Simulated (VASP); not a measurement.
Input of a VASP 6.6.1 run:

Contents of INCAR:

```
PREC = Accurate
ENCUT = 1000
EDIFF = 1E-6
ISMEAR = 0
SIGMA = 0.05
LREAL = Auto
LASPH = True
NELM = 120
ALGO = Normal
ISIF = 2
LWAVE = False
LCHARG = False
GGA = PS
NBANDS = 56
GGA_COMPAT = False
NELMDL = -8
```

KPOINTS

```
regular mesh
0
Gamma
  2 2 1
```

File POSCAR:

```
H2C18O
1.0
    7.3980000000      0.0000000000      0.0000000000
   -3.6990000000      6.4068560000      0.0000000000
    0.0000000000      0.0000000000     12.0000000000
C O H
18 1 2
Direct
   -0.0031880344     -0.0038088885      0.0629781667
    0.2216990530      0.1087190035      0.0630380833
   -0.0009203498      0.3314861455      0.0629090833
    0.2196110052      0.4417737811      0.0629220833
   -0.0012757758      0.6625925415      0.0629300000
    0.2198690595      0.7730446884      0.0629829167
    0.3322870161     -0.0019677358      0.0630960000
    0.5530873465      0.1084447660      0.0629606667
    0.3320882333      0.3293492159      0.0629230833
    0.5533308648      0.4399688396      0.0628345000
    0.3302401373      0.6628714614      0.0629110833
    0.5551483345      0.7753209999      0.0628836667
    0.6655137793     -0.0041397840      0.0628900833
    0.8866438234      0.1065647488      0.0629127500
    0.6637007611      0.3297497244      0.0628443333
    0.8885469665      0.4420587883      0.0628729167
    0.6657631285      0.6648430993      0.0628832500
    0.8862826816      0.7750736086      0.0629455833
    0.5093185350      0.1100839476      0.3432840833
    0.4775538672      0.1021536929      0.2641249167
    0.4067720119      0.1370847105      0.3782055000
```

Potentials or basis: VASP PAW PBE potentials, release 64 (C_h, O_h, H_h).

Run with:

```console
$ cat potpaw_PBE.64/C_h/POTCAR potpaw_PBE.64/O_h/POTCAR potpaw_PBE.64/H_h/POTCAR > POTCAR
$ mpirun -np 1 vasp_std > vasp.out
```

Question: What does it give for the largest force?

Answer: 0.055 eV/Å.

Question: Estimate the band gap on the k mesh.

Answer: 0.21 eV.

Forces on the atoms (eV/Å):
```
C    0.005  0.010  0.000
C   -0.013  0.002  0.000
C    0.004 -0.012  0.000
C    0.005 -0.011  0.000
C   -0.009  0.002  0.000
C    0.003  0.006  0.000
C    0.003 -0.014  0.000
C    0.013 -0.005 -0.001
C   -0.008  0.000  0.000
C    0.008  0.007  0.000
C    0.001  0.011  0.000
C   -0.010  0.005  0.000
C   -0.008  0.004  0.001
C    0.001  0.009  0.000
C    0.005  0.012  0.000
C   -0.014 -0.001  0.000
C    0.008 -0.013  0.000
C    0.007 -0.011  0.000
O    0.014  0.002  0.030
H    0.001 -0.006 -0.054
H   -0.016  0.003  0.023
```

Caveat: the k points lie up to 0.49 Å⁻¹ apart; there is no dipole correction, which matters where the two faces differ; the PAW data sets were made with another functional, which shifts forces and pressure a little.

Cost: the PBEsol single point behind this (21 atoms in its input) needed 15 min of wall time on one MPI rank of Intel Xeon Platinum 8559C (Emerald Rapids). The host was shared with other jobs, which can slow a run.
